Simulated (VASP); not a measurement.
# La2Ta (P-3m1) in VASP: single point with PBE

Aim: the single point of La2Ta with PBE.

Everything below comes from runs of VASP 6.6.1. Logs are shortened: lines on timing, memory, paths and dates and some standing lists are left out, and cuts for length are marked.

### Step 1. The cell of the first run

Symmetry: P-3m1, No. 164, trigonal system. Conventional cell: a = 3.379 Å, b = 3.379 Å, c = 8.425 Å, α = 90.00°, β = 90.00°, γ = 120.00°. Within 4.3 Å of La (site symmetry 3m) lie 3 Ta at 3.25 Å and 9 La at 3.38 to 3.77 Å. Ta (site symmetry -3m) has 6 La at 3.25 Å and 6 Ta at 3.38 Å within 4.3 Å.

The cell was generated, and may not be a known phase.

### Step 2. Single point, PBE

The input, INCAR:

```
SYSTEM = La2Ta
PREC     = Accurate       ! precision mode
ENCUT    = 500            ! plane-wave cutoff, eV
EDIFF    = 1E-6           ! SCF threshold, eV
ISMEAR   = 0              ! smearing method
SIGMA    = 0.1            ! smearing width, eV
LREAL    = .False.        ! projectors in reciprocal space
LASPH    = .True.         ! aspherical terms in the spheres
NELM     = 200            ! most SCF steps
ALGO     = Normal         ! electronic algorithm
ISIF     = 2              ! what is computed and relaxed
LWAVE    = .False.        ! write WAVECAR
LCHARG   = .False.        ! write CHGCAR
GGA      = PE             ! functional
NBANDS   = 24             ! bands
GGA_COMPAT= .False.      
LMAXMIX  = 6              ! l up to which the mixer works
```

The input, KPOINTS:

```
Automatic mesh
0
Gamma
  6 6 2
  0 0 0
```

The input, POSCAR:

```
La2Ta
1.0
    3.3792013483      0.0000000000      0.0000000000
   -1.6896006741      2.9264742121      0.0000000000
    0.0000000000      0.0000000000      8.4252842879
La Ta
2 1
Direct
    0.3333333333      0.6666666667      0.8083745748
    0.6666666667      0.3333333333      0.1916254252
    0.0000000000      0.0000000000      0.5000000000
```

Potentials or basis: VASP PAW PBE potentials, release 64 (La, Ta_pv).

Command:

```
> cat potpaw_PBE.64/La/POTCAR potpaw_PBE.64/Ta_pv/POTCAR > POTCAR
> mpirun -np 1 vasp_std > vasp.out
```

OUTCAR:

```text
SYSTEM = La2Ta
   PREC = Accurate
   ENCUT = 500
   EDIFF = 1E-6
   ISMEAR = 0
   LREAL = .False.
   LASPH = .True.
   NELM = 200
   ISIF = 2
   GGA = PE

 ion  position               nearest neighbor table
   1  0.333  0.667  0.808-   3 3.25   3 3.25   3 3.25
   2  0.667  0.333  0.192-   3 3.25   3 3.25   3 3.25
   3  0.000  0.000  0.500-   1 3.25   2 3.25   1 3.25   2 3.25   2 3.25   1 3.25

  LATTYP: Found a hexagonal cell.
 ALAT       =     3.3792013483
 C/A-ratio  =     2.4932767892

  Lattice vectors:

 A1 = (   3.3792013483,   0.0000000000,   0.0000000000)
 A2 = (  -1.6896006741,   2.9264742121,   0.0000000000)
 A3 = (   0.0000000000,   0.0000000000,   8.4252842879)

Analysis of symmetry for initial positions (statically):
=====================================================================
 Subroutine PRICEL returns:
 Original cell was already a primitive cell.

 Routine SETGRP: Setting up the symmetry group for a
 hexagonal supercell.

 Subroutine GETGRP returns: Found 12 space group operations
 (whereof 12 operations were pure point group operations)
 out of a pool of 24 trial point group operations.

The static configuration has the point symmetry D_3d.

Analysis of symmetry for dynamics (positions and initial velocities):
=====================================================================
 Subroutine PRICEL returns:
 Original cell was already a primitive cell.

 Routine SETGRP: Setting up the symmetry group for a
 hexagonal supercell.

 Subroutine GETGRP returns: Found 12 space group operations
 (whereof 12 operations were pure point group operations)
 out of a pool of 24 trial point group operations.

The dynamic configuration has the point symmetry D_3d.

 Subroutine INISYM returns: Found 12 space group operations
 (whereof 12 operations are pure point group operations),
 and found     1 'primitive' translations

----------------------------------------------------------------------------------------

                                     Primitive cell

  volume of cell :      83.3189

  direct lattice vectors                    reciprocal lattice vectors
     3.379201348  0.000000000  0.000000000     0.295927912  0.170854060  0.000000000
    -1.689600674  2.926474212  0.000000000     0.000000000  0.341708120  0.000000000
     0.000000000  0.000000000  8.425284288     0.000000000  0.000000000  0.118690357

  length of vectors
     3.379201348  3.379201348  8.425284288     0.341708120  0.341708120  0.118690357

  position of ions in fractional coordinates (direct lattice)
     0.333333333  0.666666667  0.808374575
     0.666666667  0.333333333  0.191625425
     0.000000000  0.000000000  0.500000000

  ion indices of the primitive-cell ions
   primitive index   ion index
                 1           1
                 2           2
                 3           3

----------------------------------------------------------------------------------------

 KPOINTS: Automatic mesh

Automatic generation of k-mesh.
 Grid dimensions read from file:
 generate k-points for:    6    6    2

 Generating k-lattice:

  Cartesian coordinates                     Fractional coordinates (reciprocal lattice)
     0.049321319  0.028475677  0.000000000     0.166666667  0.000000000  0.000000000
     0.000000000  0.056951353  0.000000000     0.000000000  0.166666667  0.000000000
     0.000000000  0.000000000  0.059345179     0.000000000  0.000000000  0.500000000

  Length of vectors
     0.056951353  0.056951353  0.059345179

  Shift w.r.t. Gamma in fractional coordinates (k-lattice)
     0.000000000  0.000000000  0.000000000

 Subroutine IBZKPT returns following result:
 ===========================================

 Found     14 irreducible k-points:

 Following reciprocal coordinates:
            Coordinates               Weight
  0.000000  0.000000  0.000000      1.000000
  0.166667  0.000000  0.000000      6.000000
  0.333333  0.000000  0.000000      6.000000
  0.500000  0.000000  0.000000      3.000000
  0.166667  0.166667  0.000000      6.000000
  0.333333  0.166667  0.000000     12.000000
  0.333333  0.333333  0.000000      2.000000
  0.000000  0.000000  0.500000      1.000000
  0.166667  0.000000  0.500000      6.000000
  0.333333  0.000000  0.500000      6.000000
  0.500000  0.000000  0.500000      3.000000
  0.166667  0.166667  0.500000      6.000000
  0.333333  0.166667  0.500000     12.000000
  0.333333  0.333333  0.500000      2.000000
   k-points           NKPTS =     14   k-points in BZ     NKDIM =     14   number of bands    NBANDS=     24
   number of dos      NEDOS =    301   number of ions     NIONS =      3
   total plane-waves  NPLWV =  50176
   dimension x,y,z NGX =    28 NGY =   28 NGZ =   64
   dimension x,y,z NGXF=    56 NGYF=   56 NGZF=  128
   ions per type =               2   1
   NGX,Y,Z   is equivalent  to a cutoff of  13.78, 13.78, 12.63 a.u.
   NGXF,Y,Z  is equivalent  to a cutoff of  27.55, 27.55, 25.26 a.u.
 SYSTEM =  La2Ta
   PREC   = accura    normal or accurate (medium, high low for compatibility)
   ISTART =      0    job   : 0-new  1-cont  2-samecut
   ICHARG =      2    charge: 1-file 2-atom 10-const
   ISPIN  =      1    spin polarized calculation?
   LNONCOLLINEAR =      F non collinear calculations
   LSORBIT =      F    spin-orbit coupling
   LASPH  =      T    aspherical Exc in radial PAW
   ENCUT  =  500.0 eV  36.75 Ry    6.06 a.u.   6.16  6.16 15.36*2*pi/ulx,y,z
   NELM   =    200;   NELMIN=  2; NELMDL= -5     # of ELM steps
   EDIFF  = 0.1E-05   stopping-criterion for ELM
   LREAL  =      F    real-space projection
   EDIFFG = 0.1E-04   stopping-criterion for IOM
   NSW    =      0    number of steps for IOM
   IBRION =     -1    ionic relax: 0-MD 1-quasi-New 2-CG
   NFREE  =      0    steps in history (QN), initial steepest desc. (CG)
   ISIF   =      2    stress and relaxation
   ISYM   =      2    0-nonsym 1-usesym 2-fastsym
   POTIM  = 0.5000    time-step for ionic-motion
   TEBEG  =    0.0;   TEEND  =   0.0 temperature during run
   PSTRESS=    0.0 pullay stress
   NELECT =      33.0000    total number of electrons
   NUPDOWN=      -1.0000    fix difference up-down
   EMIN   =  10.00;   EMAX   =-10.00  energy-range for DOS
   EFERMI =   0.00;   METHOD = LEGACY
   ISMEAR =     0;   SIGMA  =   0.10  broadening in eV -4-tet -1-fermi 0-gaus
   EFERMI_NEDOS =   21; number of points for ismear=-14 and -15
   IALGO  =     38    algorithm
   IMIX   =      4    mixing-type and parameters
     AMIX     =   0.40;   BMIX     =  1.00
     AMIX_MAG =   1.60;   BMIX_MAG =  1.00
  volume/ion in A,a.u.               =      27.77       187.42
  Fermi-wavevector in a.u.,A,eV,Ry     =   1.202260  2.271942 19.666254  1.445429
  Thomas-Fermi vector in A             =   2.338046
   LORBIT       =      0    0 simple, 1 ext, 2 COOP (PROOUT), +10 PAW based schemes
   GGA     = PE    functional components
   LHFCALC =     F    Hartree Fock is set to
   AEXX    =    0.0000 exact exchange contribution
   IVDW    =     0    specifies the selected vdW correction
   LEPSILON=     F    determine dielectric tensor
   LRPA    =     F    only Hartree local field effects (RPA)
 non-spin polarized calculation
 Gauss-broadening in eV      SIGMA  =   0.10
  energy-cutoff  :      500.00
  volume of cell :       83.32
 maximum number of plane-waves:      2142
 NGX is ok and might be reduce to    28

 number of electron      32.9999998 magnetization

 Free energy of the ion-electron system (eV)
  ---------------------------------------------------
  ext. energy  EPLUGINS =         0.00000000
  ---------------------------------------------------
  free energy    TOTEN  =       -20.01423692 eV

  energy without entropy =      -19.99293388  energy(sigma->0) =      -20.00358540

 E-fermi :   8.3634     XC(G=0): -10.6907

 val. band max:        8.2711116298   @ k =   0.1667   0.1667   0.0000
 cond. band min:       8.3659587147   @ k =   0.1667   0.1667   0.5000
 fundamental gap:      0.0948470849
 Fermi energy:         8.3634448544

 k-point     1 :       0.0000    0.0000    0.0000
  band No.  band energies     occupation
      1     -26.3610      2.00000
      2     -26.1921      2.00000
      3     -26.1921      2.00000
      4     -24.1335      2.00000
      5     -24.0129      2.00000
      6      -8.4192      2.00000
[... 16 lines left out ...]
     23      10.1310      0.00000
     24      10.3288      0.00000

 k-point     2 :       0.1667    0.0000    0.0000
  band No.  band energies     occupation
      1     -26.3494      2.00000
      2     -26.2468      2.00000
      3     -26.2052      2.00000
      4     -24.0285      2.00000
      5     -23.9252      2.00000
      6      -8.2598      2.00000
[... 16 lines left out ...]
     23      10.2878      0.00000
     24      10.5989      0.00000

 k-point     3 :       0.3333    0.0000    0.0000
  band No.  band energies     occupation
      1     -26.3543      2.00000
      2     -26.3265      2.00000
      3     -26.2313      2.00000
      4     -23.8050      2.00000
      5     -23.7440      2.00000
      6      -8.5512      2.00000
[... 16 lines left out ...]
     23      10.6700      0.00000
     24      10.7309      0.00000

 k-point     4 :       0.5000    0.0000    0.0000
  band No.  band energies     occupation
      1     -26.4069      2.00000
      2     -26.3154      2.00000
      3     -26.2442      2.00000
      4     -23.6797      2.00000
      5     -23.6563      2.00000
      6      -9.0912      2.00000
[... 16 lines left out ...]
     23      10.8325      0.00000
     24      10.9367      0.00000

 k-point     5 :       0.1667    0.1667    0.0000
  band No.  band energies     occupation
      1     -26.3323      2.00000
      2     -26.3174      2.00000
      3     -26.2351      2.00000
      4     -23.8635      2.00000
      5     -23.7896      2.00000
      6      -8.1612      2.00000
[... 16 lines left out ...]
     23      10.4127      0.00000
     24      10.7183      0.00000

 k-point     6 :       0.3333    0.1667    0.0000
  band No.  band energies     occupation
      1     -26.3797      2.00000
      2     -26.3156      2.00000
      3     -26.2721      2.00000
      4     -23.6843      2.00000
      5     -23.6532      2.00000
      6      -8.8107      2.00000
[... 16 lines left out ...]
     23      10.5926      0.00000
     24      10.6660      0.00000

 k-point     7 :       0.3333    0.3333    0.0000
  band No.  band energies     occupation
      1     -26.3426      2.00000
      2     -26.3426      2.00000
      3     -26.3101      2.00000
      4     -23.6150      2.00000
      5     -23.6150      2.00000
      6      -8.4646      2.00000
[... 16 lines left out ...]
     23      10.4783      0.00000
     24      10.5078      0.00000

 k-point     8 :       0.0000    0.0000    0.5000
  band No.  band energies     occupation
      1     -26.3614      2.00000
      2     -26.1921      2.00000
      3     -26.1921      2.00000
      4     -24.1087      2.00000
      5     -24.0377      2.00000
      6      -8.3287      2.00000
[... 16 lines left out ...]
     23      10.4802      0.00000
     24      10.5109      0.00000

 k-point     9 :       0.1667    0.0000    0.5000
  band No.  band energies     occupation
      1     -26.3497      2.00000
      2     -26.2468      2.00000
      3     -26.2052      2.00000
      4     -24.0110      2.00000
      5     -23.9427      2.00000
      6      -8.1982      2.00000
[... 16 lines left out ...]
     23      10.0835      0.00000
     24      10.6715      0.00000

 k-point    10 :       0.3333    0.0000    0.5000
  band No.  band energies     occupation
      1     -26.3543      2.00000
      2     -26.3265      2.00000
      3     -26.2313      2.00000
      4     -23.8016      2.00000
      5     -23.7474      2.00000
      6      -8.5423      2.00000
[... 16 lines left out ...]
     23      10.6208      0.00000
     24      10.7144      0.00000

 k-point    11 :       0.5000    0.0000    0.5000
  band No.  band energies     occupation
      1     -26.4069      2.00000
      2     -26.3154      2.00000
      3     -26.2442      2.00000
      4     -23.6875      2.00000
      5     -23.6485      2.00000
      6      -9.0661      2.00000
[... 16 lines left out ...]
     23      10.7931      0.00000
     24      10.7989      0.00000

 k-point    12 :       0.1667    0.1667    0.5000
  band No.  band energies     occupation
      1     -26.3324      2.00000
      2     -26.3174      2.00000
      3     -26.2351      2.00000
      4     -23.8558      2.00000
      5     -23.7972      2.00000
      6      -8.1641      2.00000
[... 16 lines left out ...]
     23      10.1855      0.00000
     24      10.4932      0.00000

 k-point    13 :       0.3333    0.1667    0.5000
  band No.  band energies     occupation
      1     -26.3797      2.00000
      2     -26.3156      2.00000
      3     -26.2721      2.00000
      4     -23.6863      2.00000
      5     -23.6512      2.00000
      6      -8.7912      2.00000
[... 16 lines left out ...]
     23      10.6135      0.00000
     24      10.7855      0.00000

 k-point    14 :       0.3333    0.3333    0.5000
  band No.  band energies     occupation
      1     -26.3426      2.00000
      2     -26.3426      2.00000
      3     -26.3101      2.00000
      4     -23.6150      2.00000
      5     -23.6150      2.00000
      6      -8.4350      2.00000
[... 16 lines left out ...]
     23      10.3953      0.00000
     24      10.6038      0.00000

------------------------ aborting loop because EDIFF is reached ----------------------------------------

  FORCE on cell =-STRESS in cart. coord.  units (eV):
  Direction    XX          YY          ZZ          XY          YZ          ZX
  --------------------------------------------------------------------------------------
  -------------------------------------------------------------------------------------
  Total       -0.2824729     -0.2824729     -0.0847531     -0.0000000      0.0000000     -0.0000000
  in kB       -5.4318039     -5.4318039     -1.6297570     -0.0000000      0.0000000     -0.0000000
  external PRESSURE =      -4.1644549 kB  Pullay stress =       0.0000000 kB

 VOLUME and BASIS-vectors are now :
 -----------------------------------------------------------------------------
  energy-cutoff  :      500.00
  volume of cell :       83.32
      direct lattice vectors                 reciprocal lattice vectors
     3.379201348  0.000000000  0.000000000     0.295927912  0.170854060  0.000000000
    -1.689600674  2.926474212  0.000000000     0.000000000  0.341708120  0.000000000
     0.000000000  0.000000000  8.425284288     0.000000000  0.000000000  0.118690357

 POSITION                                       TOTAL-FORCE (eV/Angst)
 -----------------------------------------------------------------------------------
     -0.00000      1.95098      6.81079        -0.000000      0.000000      0.091888
      1.68960      0.97549      1.61450         0.000000     -0.000000     -0.091888
      0.00000      0.00000      4.21264         0.000000      0.000000      0.000000
 -----------------------------------------------------------------------------------
    total drift:                               -0.000000     -0.000000     -0.000000

  FREE ENERGIE OF THE ION-ELECTRON SYSTEM (eV)
  ---------------------------------------------------
  free  energy   TOTEN  =       -20.0142369233 eV

  energy  without entropy=      -19.9929338801  energy(sigma->0) =      -20.00358540
```

It took 62 s on 1 thread of Intel Xeon 8481C, shared host; peak memory 0.23 GiB.

Results:

* Free energy: -20.0142 eV
* Pressure: -0.4 GPa
* Largest force: 0.092 eV/Å
* Band gap on the k mesh: zero (an odd number of electrons rules out a gap without spin polarisation)

Forces in eV/Å, atoms in the order of the input:
```
La   0.000  0.000  0.092
La   0.000  0.000 -0.092
Ta   0.000  0.000  0.000
```

Levels at points of the mesh, in eV from the Fermi level:
| k point | band 12 | band 13 | band 14 | band 15 | band 16 | band 17 | band 18 | band 19 | band 20 | band 21 |
| --- | --- | --- | --- | --- | --- | --- | --- | --- | --- | --- |
| (0.00, 0.00, 0.00) | -5.19 | -2.18 | -1.51 | 0.33 | 0.33 | 0.73 | 0.91 | 0.91 | 0.97 | 1.28 |
| (0.50, 0.00, 0.00) | -3.16 | -2.25 | -1.92 | -1.61 | -0.58 | -0.10 | 0.55 | 0.65 | 1.24 | 2.24 |
| (0.00, 0.00, 0.50) | -4.86 | -2.25 | -1.92 | 0.24 | 0.32 | 0.32 | 0.34 | 0.93 | 0.93 | 1.65 |
| (0.50, 0.00, 0.50) | -3.12 | -2.25 | -1.99 | -1.50 | -1.43 | 0.52 | 0.78 | 0.92 | 1.51 | 2.08 |

Caveat: the k points lie up to 0.37 Å⁻¹ apart, too coarse for converged energies and pressures of a metal; spin-orbit coupling is left out, which moves the levels of the heavy elements.

The gap in the log of VASP goes by the Fermi energy; the results here count the filled bands.